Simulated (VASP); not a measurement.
ZrS2, 3 atoms in the cell. The cell holds a slab with vacuum, 3 atoms: a = 3.543 Å, b = 3.543 Å, c = 23.378 Å, α = 90.00°, β = 90.00°, γ = 120.00°. 

| Item | Value |
| --- | --- |
| Program | VASP 6.6.1 |
| Task | single point |
| Functional | PBE |
| Dispersion | D3(BJ) |
| Potentials or basis | VASP PAW PBE potentials, release 64 (Zr_sv, S) |
| Cutoff | 400 eV |
| k mesh | 12 × 12 × 1 |
| Occupations | gaussian, width 0.05 eV |
| Spin | no spin polarisation |
| Dipole correction | yes |
| Further INCAR settings | ALGO = Normal; EDIFF = 1e-06; NBANDS = 19; NELMDL = -8 |

Potentials or basis: VASP PAW PBE potentials, release 64 (Zr_sv, S).

Command:

```console
$ cat potpaw_PBE.64/Zr_sv/POTCAR potpaw_PBE.64/S/POTCAR > POTCAR
$ mpirun -np 1 vasp_std > vasp.out
```

Hardware: 1 thread of Intel Xeon 8481C, on a shared host.

Question: How long does it take, and how much memory?

Answer: Wall time 94 s on 1 thread of Intel Xeon 8481C, on a shared host, peak memory 0.31 GiB. Counts: scf iterations 25, k points 19.
